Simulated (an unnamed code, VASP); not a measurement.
## Si2W: VASP beside the unnamed code

File POSCAR:

```
Si2W
1.0
   -1.6073666700      1.6073666700      3.9010319200
    1.6073666700     -1.6073666700      3.9010319200
    1.6073666700      1.6073666700     -3.9010319200
Si W
2 1
Direct
    0.3349898400      0.3349898400      0.0000000000
    0.6650101600      0.6650101600      0.0000000000
    0.0000000000      0.0000000000      0.0000000000
```

The input INCAR.step1:

```
SYSTEM = Si2W
PREC = Accurate
ENCUT = 550
ISMEAR = 0
SIGMA = 0.1
LREAL = .FALSE.
LASPH = .TRUE.
NELM = 120
NBANDS = 18
GGA = PE
ALGO = Normal
EDIFF = 1E-5
LWAVE = .TRUE.
LCHARG = .FALSE.
GGA_COMPAT = .FALSE.
```

The input INCAR.step2:

```
SYSTEM = Si2W
PREC = Accurate
ENCUT = 550
EDIFF = 1E-6
ISMEAR = 0
SIGMA = 0.1
LREAL = .FALSE.
LASPH = .TRUE.
NELM = 120
ALGO = Normal
ISIF = 2
LWAVE = .FALSE.
LCHARG = .TRUE.
METAGGA = R2SCAN
LMIXTAU = .TRUE.
LUSE_VDW = .TRUE.
IVDW_NL = 2
BPARAM = 11.95
CPARAM = 0.0093
LELF = .TRUE.
LVHAR = .TRUE.
NBANDS = 18
ISTART = 1
GGA_COMPAT = .FALSE.
```

File KPOINTS:

```
Automatic mesh
0
G
  8 8 8
  0 0 0
```

Input for the unnamed code:

```yaml
crystal:
  lattice:
    - [-1.60736667, 1.60736667, 3.90103192]
    - [1.60736667, -1.60736667, 3.90103192]
    - [1.60736667, 1.60736667, -3.90103192]
  atoms:
    - { symbol: Si, position: [0.33498984, 0.33498984, 0.0] }
    - { symbol: Si, position: [0.66501016, 0.66501016, 0.0] }
    - { symbol: W, position: [0.0, 0.0, 0.0] }
basis:
  ecutwfc: 500
kpoints:
  mp_grid: { grid: [8, 8, 8] }
hamiltonian:
  xc: r2scan
  dispersion: rvv10
  pseudopotentials: { kind: paw, paw: { folder: soft_1 } }
scf:
  occupations: { method: gaussian, width: 0.1 }
output:
  forces: true
  stress: true
  eigenvalues: true
```

Alike in both runs: task single point; functional r2SCAN; dispersion rVV10; k mesh 8 × 8 × 8; occupations gaussian, width 0.1 eV; no spin polarisation.

|  | VASP | unnamed code |
| --- | --- | --- |
| version | VASP 6.6.1 | unnamed code |
| potentials or method | VASP PAW PBE potentials, release 64 (Si, W_sv) | scalar-relativistic, plane waves, PAW |
| plane-wave cutoff (eV) | 550 | 500 |
| valence electrons in the cell | 22 | 22 |

VASP gave:

- gap on the k mesh at the Fermi level (eV): none
- pressure (GPa): -0.9
- traceless stress, the component that is largest in VASP (GPa): 0.07
- rms of the force components (eV/Å): 0.000

**Question.** What did the unnamed code give for the same quantities?

**Answer.** gap on the k mesh at the Fermi level (eV): none; pressure (GPa): -1.3; traceless stress, the component that is largest in VASP (GPa): 0.26; rms of the force components (eV/Å): 0.005.

VASP's potentials were made for PBE, not for r2SCAN. Atom by atom the forces differ by 0.005 eV/Å (rms over components). A gap of «none» marks a metal or a gap that the smearing closes.

Neither program's run includes spin-orbit coupling.

Run times:

- unnamed code: 7.5 s of wall time on 2 threads of an Intel Xeon Platinum 8488C (Sapphire Rapids), started by `dft run input.yaml --threads 2 --pin off --max-ram 5120MiB --backend cpu --events-out ev --progress --plain --runs-dir out`.

Each time is that of a single run on a host shared with other jobs, which can slow it. A run may also have computed things that aren't shown. The unnamed code was a development build. These times show the scale of the cost.
